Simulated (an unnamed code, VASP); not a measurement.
# Two plane-wave programs on Bi4Te3

```xyz
7
Lattice="2.2536 1.3011 14.3368 -2.2536 1.3011 14.3368 0.0000 -2.6022 14.3368" Properties=species:S:1:pos:R:3 pbc="T T T"
Bi    0.0000    0.0000   30.6868
Bi    0.0000    0.0000   12.3236
Bi    0.0000    0.0000    6.3382
Bi    0.0000    0.0000   36.6721
Te    0.0000    0.0000    0.0000
Te    0.0000    0.0000   18.0549
Te    0.0000    0.0000   24.9555
```

Alike in both runs: functional PBE; k mesh 12 × 12 × 12; occupations gaussian, width 0.01 eV; no spin polarisation.

The unnamed code relaxed the structure, and its values are those at the end. VASP's run is a single point on that final structure, the one shown.

|  | VASP | unnamed code |
| --- | --- | --- |
| version | VASP 6.6.1 | unnamed code |
| potentials or method | VASP PAW PBE potentials, release 64 (Bi_d, Te) | scalar-relativistic, plane waves, PAW |
| plane-wave cutoff (eV) | 520 | 420 |
| valence electrons in the cell | 78 | 108 |

```csv
,VASP,unnamed code,unnamed code less VASP
gap on the k mesh at the Fermi level (eV),0.19,0.19,+0.003
least direct gap on the mesh (eV),0.23,0.22,-0.011
pressure (GPa),0.0,0.0,+0.03
rms of the force components (eV/Å),0.004,0.002,-0.0017
```

The functional is the same, so the differences come from potentials, cutoffs and numerics. VASP's potentials hold 78 valence electrons a cell and the unnamed code's 108, so a difference there can come from the potentials and not from the codes.

Neither program's run includes spin-orbit coupling.

Time and hardware:

- unnamed code: 274 s of wall time on 4 threads of an Intel Xeon Platinum 8259CL (Skylake/Cascade Lake), started by `dft run input.yaml --threads 4 --pin off --max-ram 8192MiB --backend cpu --events-out ev --progress --plain --runs-dir out`.

Each run was timed once on a shared host, so it is rough. The unnamed code's time covers its whole relaxation, of 5 steps. The unnamed code was a development build.
